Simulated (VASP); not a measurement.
# Li2Pd (P6/mmm) in VASP: further runs

Li2Pd is run at these levels: LDA; tasks: electric field gradients.

Program: VASP 6.6.1. These are calculated values, not measurements. Logs are shortened: lines on timing, memory, paths and dates and some standing lists are left out, and cuts for length are marked.

### Step 1. The cell of the first run

Symmetry: P6/mmm, No. 191, hexagonal system. Conventional cell: a = 4.170 Å, b = 4.170 Å, c = 2.695 Å, α = 90.00°, β = 90.00°, γ = 120.00°. Within 3.2 Å of Li (site symmetry -6m2) lie 5 Li at 2.41 to 2.69 Å and 6 Pd at 2.76 Å. Pd (site symmetry 6/mmm) has 2 Pd at 2.69 Å and 12 Li at 2.76 Å within 3.6 Å.

### Step 2. Electric field gradients, LDA (13.53 Å³/atom)

File INCAR:

```
ALGO = Normal
EDIFF = 1E-8
ENCUT = 520
ISIF = 2
ISMEAR = -1
LASPH = T
LCHARG = F
LEFG = T
LREAL = F
LWAVE = F
NBANDS = 15
NELM = 80
PREC = Accurate
SIGMA = 0.08
```

File KPOINTS:

```
k-points
0
Gamma
  11 11 15
```

File POSCAR:

```
Li2Pd
1.0
    4.1695756117      0.0000000000      0.0000000000
   -2.0847878059      3.6109584028      0.0000000000
    0.0000000000      0.0000000000      2.6949779064
Li Pd
2 1
Direct
    0.3333333333      0.6666666667      0.5000000000
    0.6666666667      0.3333333333      0.5000000000
    0.0000000000      0.0000000000      0.0000000000
```

Potentials or basis: VASP PAW LDA potentials, release 64 (Li_sv, Pd).

The run is started by

```sh
> cat potpaw_LDA.64/Li_sv/POTCAR potpaw_LDA.64/Pd/POTCAR > POTCAR
> mpirun -np 1 vasp_std > vasp.out
```

OUTCAR:

```text
EDIFF = 1E-8
   ENCUT = 520
   ISIF = 2
   ISMEAR = -1
   LASPH = T
   LREAL = F
   NELM = 80
   PREC = Accurate

 ion  position               nearest neighbor table
   1  0.333  0.667  0.500-   2 2.41   2 2.41   2 2.41   3 2.76   3 2.76   3 2.76   3 2.76   3 2.76
                             3 2.76
   2  0.667  0.333  0.500-   1 2.41   1 2.41   1 2.41   3 2.76   3 2.76   3 2.76   3 2.76   3 2.76
                             3 2.76
   3  0.000  0.000  0.000-   1 2.76   2 2.76   1 2.76   2 2.76   2 2.76   2 2.76   1 2.76   1 2.76
                             2 2.76   2 2.76   1 2.76   1 2.76

  LATTYP: Found a hexagonal cell.
 ALAT       =     4.1695756117
 C/A-ratio  =     0.6463434549

  Lattice vectors:

 A1 = (   4.1695756117,   0.0000000000,   0.0000000000)
 A2 = (  -2.0847878059,   3.6109584028,   0.0000000000)
 A3 = (   0.0000000000,   0.0000000000,   2.6949779064)

Analysis of symmetry for initial positions (statically):
=====================================================================
 Subroutine PRICEL returns:
 Original cell was already a primitive cell.

 Routine SETGRP: Setting up the symmetry group for a
 hexagonal supercell.

 Subroutine GETGRP returns: Found 24 space group operations
 (whereof 24 operations were pure point group operations)
 out of a pool of 24 trial point group operations.

The static configuration has the point symmetry D_6h.

Analysis of symmetry for dynamics (positions and initial velocities):
=====================================================================
 Subroutine PRICEL returns:
 Original cell was already a primitive cell.

 Routine SETGRP: Setting up the symmetry group for a
 hexagonal supercell.

 Subroutine GETGRP returns: Found 24 space group operations
 (whereof 24 operations were pure point group operations)
 out of a pool of 24 trial point group operations.

The dynamic configuration has the point symmetry D_6h.

 Subroutine INISYM returns: Found 24 space group operations
 (whereof 24 operations are pure point group operations),
 and found     1 'primitive' translations

----------------------------------------------------------------------------------------

                                     Primitive cell

  volume of cell :      40.5760

  direct lattice vectors                    reciprocal lattice vectors
[... 141 lines left out ...]
 fundamental gap:      0.0969900222
 Fermi energy:         4.6836774852

 k-point     1 :       0.0000    0.0000    0.0000
  band No.  band energies     occupation
      1     -40.1494      2.00000
      2     -40.0287      2.00000
      3      -0.5452      2.00000
      4       0.9198      2.00000
      5       1.6519      2.00000
      6       1.6519      2.00000
      7       3.6007      2.00000
      8       3.6007      2.00000
      9       8.9177      0.00000
     10       8.9177      0.00000
     11      10.3553      0.00000
     12      10.3553      0.00000
     13      14.0218      0.00000
     14      15.4082      0.00000
[... 401 lines left out ...]
      2     -40.0418      2.00000
      3      -0.0688      2.00000
      4       1.1368      2.00000
      5       1.6897      2.00000
      6       2.0082      2.00000
      7       3.3963      2.00000
      8       3.4303      2.00000
      9       6.2008      0.00000
     10       6.9657      0.00000
     11      12.0146      0.00000
     12      12.9977      0.00000
     13      15.2067      0.00000
     14      16.0067      0.00000
     15      17.8132      0.00000

 [... further k-points ...]
[... 5 lines left out ...]
  --------------------------------------------------------------------------------------
  -------------------------------------------------------------------------------------
  Total       -0.5703853     -0.5703853     -1.1289269      0.0000000     -0.0000000      0.0000000
  in kB      -22.5221252    -22.5221252    -44.5765929      0.0000000     -0.0000000      0.0000000
  external PRESSURE =     -29.8736144 kB  Pullay stress =       0.0000000 kB

 VOLUME and BASIS-vectors are now :
 -----------------------------------------------------------------------------
  energy-cutoff  :      520.00
  volume of cell :       40.58
      direct lattice vectors                 reciprocal lattice vectors
     4.169575612  0.000000000  0.000000000     0.239832562  0.138467394  0.000000000
    -2.084787806  3.610958403  0.000000000     0.000000000  0.276934788  0.000000000
     0.000000000  0.000000000  2.694977906     0.000000000  0.000000000  0.371060556

 POSITION                                       TOTAL-FORCE (eV/Angst)
 -----------------------------------------------------------------------------------
     -0.00000      2.40731      1.34749         0.000000     -0.000000      0.000000
      2.08479      1.20365      1.34749        -0.000000     -0.000000      0.000000
      0.00000      0.00000      0.00000        -0.000000      0.000000      0.000000
 -----------------------------------------------------------------------------------
    total drift:                                0.000000     -0.000000     -0.000000

  FREE ENERGIE OF THE ION-ELECTRON SYSTEM (eV)
  ---------------------------------------------------
  free  energy   TOTEN  =       -11.6887082774 eV

  energy  without entropy=      -11.6742033336  energy(sigma->0) =      -11.68145581

 Electric field gradients (V/A^2)
---------------------------------------------------------------------
 ion       V_xx      V_yy      V_zz      V_xy      V_xz      V_yz
---------------------------------------------------------------------
   1      -0.009    -0.012     0.021    -0.002     0.000    -0.000
   2      -0.009    -0.012     0.021    -0.002     0.000     0.000
   3      44.893    44.894   -89.787     0.001     0.000    -0.000
---------------------------------------------------------------------

 Electric field gradients after diagonalization (V/A^2)
 (convention: |V_zz| > |V_xx| > |V_yy|)
----------------------------------------------------------------------
 ion       V_xx      V_yy      V_zz     asymmetry (V_yy - V_xx)/ V_zz
----------------------------------------------------------------------
   1      -0.014    -0.008     0.021       0.265
   2      -0.014    -0.008     0.021       0.265
   3      44.894    44.893   -89.787       0.000
----------------------------------------------------------------------

           NMR quadrupolar parameters

 Cq : quadrupolar parameter    Cq=e*Q*V_zz/h
 eta: asymmetry parameters     (V_yy - V_xx)/ V_zz
 Q  : nuclear electric quadrupole moment in mb (millibarn)
----------------------------------------------------------------------
 ion       Cq(MHz)       eta       Q (mb)
----------------------------------------------------------------------
   1       0.000       0.265       1.000
   2       0.000       0.265       1.000
   3      -0.217       0.000       1.000
----------------------------------------------------------------------
```

stdout:

```text
POSCAR found type information on POSCAR LiPd
 POSCAR found :  2 types and       3 ions
 scaLAPACK will be used
 LDA part: xc-table for (Slater(with rela. corr.)+CA(PZ))
 , standard interpolation
 POSCAR, INCAR and KPOINTS ok, starting setup
 FFT: planning ... GRIDC
 FFT: planning ... GRID_SOFT
 FFT: planning ... GRID
 WAVECAR not read
 entering main loop
ion   1

ion   2

ion   3
```

Run time: 54 s. Hardware: 1 thread of Oxide Virtual Turin-like, shared host; peak memory 0.16 GiB.

What came out:

* Free energy: -11.6887 eV
* Band gap on the k mesh: zero (bands 8 and 9 overlap by 2.33 eV)
* Largest electric field gradient by atom: Li +0.0; Pd -89.8 V/Å²

Levels at points of the mesh, in eV from the Fermi level:
```tsv
k point	band 4	band 5	band 6	band 7	band 8	band 9	band 10	band 11	band 12	band 13
(0.00, 0.00, 0.00)	-3.76	-3.03	-3.03	-1.08	-1.08	4.23	4.23	5.67	5.67	9.34
```

Electric field gradients, principal values (V/Å²):
| atom | least | middle | greatest (by size) |
| --- | --- | --- | --- |
| 1 Li | -0.008 | -0.014 | 0.021 |
| 2 Li | -0.008 | -0.014 | 0.021 |
| 3 Pd | 44.893 | 44.894 | -89.787 |

Caveat: the cutoff is under 1.25 times the usual one of these potentials, so pressure, stress and relaxed cells hold a basis-set (Pulay) error; without QUAD_EFG the Cq values of the log hold for a quadrupole moment of 1 mb, not for the nuclei.

### Step 3. Electric field gradients, LDA (13.95 Å³/atom)

This run uses another cell than the first one, of 13.95 Å³/atom.

File INCAR:

```
SYSTEM = Li2Pd
ALGO = Normal ; EDIFF = 1E-8
ENCUT = 520 ; ISIF = 2
ISMEAR = -1 ; LASPH = .True.
LCHARG = .False. ; LEFG = .True.
LREAL = .False. ; LWAVE = .False.
NBANDS = 15 ; NELM = 100
PREC = Accurate ; SIGMA = 0.08
```

File KPOINTS:

```
k-points
0
Gamma
  11 11 15
  0 0 0
```

File POSCAR:

```
Li2Pd
1.0
    4.2125639578      0.0000000000      0.0000000000
   -2.1062819789      3.6481874025      0.0000000000
    0.0000000000      0.0000000000      2.7227631424
Li Pd
2 1
Direct
    0.3333333333      0.6666666667      0.5000000000
    0.6666666667      0.3333333333      0.5000000000
    0.0000000000      0.0000000000      0.0000000000
```

Potentials or basis: VASP PAW LDA potentials, release 64 (Li_sv, Pd).

The run is started by

```sh
> cat potpaw_LDA.64/Li_sv/POTCAR potpaw_LDA.64/Pd/POTCAR > POTCAR
> mpirun -np 1 vasp_std > vasp.out
```

OUTCAR:

```text
SYSTEM = Li2Pd
   EDIFF = 1E-8
   ENCUT = 520
   ISIF = 2
   ISMEAR = -1
   LASPH = .True.
   LREAL = .False.
   NELM = 100
   PREC = Accurate

 ion  position               nearest neighbor table
   1  0.333  0.667  0.500-   2 2.43   2 2.43   2 2.43   3 2.79   3 2.79   3 2.79   3 2.79   3 2.79
                             3 2.79
   2  0.667  0.333  0.500-   1 2.43   1 2.43   1 2.43   3 2.79   3 2.79   3 2.79   3 2.79   3 2.79
                             3 2.79
   3  0.000  0.000  0.000-   1 2.79   2 2.79   1 2.79   2 2.79   1 2.79   1 2.79   2 2.79   2 2.79
                             2 2.79   2 2.79   1 2.79   1 2.79

  LATTYP: Found a hexagonal cell.
 ALAT       =     4.2125639578
 C/A-ratio  =     0.6463434549

  Lattice vectors:

 A1 = (   4.2125639578,   0.0000000000,   0.0000000000)
 A2 = (  -2.1062819789,   3.6481874025,   0.0000000000)
 A3 = (   0.0000000000,   0.0000000000,   2.7227631424)

Analysis of symmetry for initial positions (statically):
=====================================================================
 Subroutine PRICEL returns:
 Original cell was already a primitive cell.
[... 633 lines left out ...]
 -----------------------------------------------------------------------------------
     -0.00000      2.43212      1.36138        -0.000000      0.000000     -0.000000
      2.10628      1.21606      1.36138         0.000000      0.000000      0.000000
      0.00000      0.00000      0.00000         0.000000      0.000000      0.000000
 -----------------------------------------------------------------------------------
    total drift:                                0.000000     -0.000000     -0.000000

  FREE ENERGIE OF THE ION-ELECTRON SYSTEM (eV)
  ---------------------------------------------------
  free  energy   TOTEN  =       -11.6601612352 eV

  energy  without entropy=      -11.6455993236  energy(sigma->0) =      -11.65288028

 Electric field gradients (V/A^2)
---------------------------------------------------------------------
 ion       V_xx      V_yy      V_zz      V_xy      V_xz      V_yz
---------------------------------------------------------------------
   1      -0.014    -0.016     0.030    -0.002     0.000    -0.000
   2      -0.014    -0.016     0.030    -0.002     0.000     0.000
   3      41.379    41.379   -82.758     0.000    -0.000    -0.000
---------------------------------------------------------------------

 Electric field gradients after diagonalization (V/A^2)
 (convention: |V_zz| > |V_xx| > |V_yy|)
----------------------------------------------------------------------
 ion       V_xx      V_yy      V_zz     asymmetry (V_yy - V_xx)/ V_zz
----------------------------------------------------------------------
   1      -0.017    -0.013     0.030       0.154
   2      -0.017    -0.013     0.030       0.154
   3      41.379    41.379   -82.758       0.000
----------------------------------------------------------------------

           NMR quadrupolar parameters

 Cq : quadrupolar parameter    Cq=e*Q*V_zz/h
 eta: asymmetry parameters     (V_yy - V_xx)/ V_zz
 Q  : nuclear electric quadrupole moment in mb (millibarn)
----------------------------------------------------------------------
 ion       Cq(MHz)       eta       Q (mb)
----------------------------------------------------------------------
   1       0.000       0.154       1.000
   2       0.000       0.154       1.000
   3      -0.200       0.000       1.000
----------------------------------------------------------------------
```

OSZICAR:

```text
N       E                     dE             d eps       ncg     rms          rms(c)
DAV:   1     0.773183134420E+02    0.77318E+02   -0.69422E+03  3840   0.108E+03
DAV:   2    -0.431872192491E+01   -0.81637E+02   -0.74168E+02  4645   0.241E+02
DAV:   3    -0.119160111844E+02   -0.75973E+01   -0.74353E+01  7329   0.484E+01
DAV:   4    -0.120363141284E+02   -0.12030E+00   -0.12014E+00  4337   0.865E+00
DAV:   5    -0.120384220685E+02   -0.21079E-02   -0.21079E-02  5619   0.889E-01    0.520E+00
DAV:   6    -0.118276785225E+02    0.21074E+00   -0.18102E+00  4253   0.130E+01    0.222E+00
DAV:   7    -0.116724687198E+02    0.15521E+00   -0.30706E-01  4190   0.550E+00    0.717E-01
DAV:   8    -0.116615083887E+02    0.10960E-01   -0.15530E-02  5659   0.775E-01    0.329E-01
DAV:   9    -0.116601373597E+02    0.13710E-02   -0.58699E-03  4919   0.677E-01    0.777E-02
DAV:  10    -0.116601642301E+02   -0.26870E-04   -0.13694E-04  5017   0.106E-01    0.173E-02
DAV:  11    -0.116601613182E+02    0.29120E-05   -0.18165E-05  5115   0.405E-02    0.340E-03
DAV:  12    -0.116601612285E+02    0.89694E-07   -0.59391E-07  5015   0.680E-03    0.361E-04
DAV:  13    -0.116601612352E+02   -0.67555E-08   -0.46446E-08  5182   0.142E-03
   1 F= -.11660161E+02 E0= -.11652880E+02  d E =-.145619E-01
```

It took 49 s on 1 thread of Oxide Virtual Turin-like, shared host; peak memory 0.16 GiB.

Results:

```
Free energy                             : -11.6602 eV
Band gap on the k mesh                  : zero (bands 8 and 9 overlap by 2.30 eV)
Largest electric field gradient by atom : Li +0.0; Pd -82.8 V/Å²
```

Electric field gradients, principal values (V/Å²):
```csv
atom,least,middle,greatest (by size)
1 Li,-0.013,-0.017,0.030
2 Li,-0.013,-0.017,0.030
3 Pd,41.379,41.379,-82.758
```

Caveat: the cutoff is under 1.25 times the usual one of these potentials, so pressure, stress and relaxed cells hold a basis-set (Pulay) error; without QUAD_EFG the Cq values of the log hold for a quadrupole moment of 1 mb, not for the nuclei.

[end of part 1 of 2]

The gap in the log of VASP goes by the Fermi energy; the results here count the filled bands.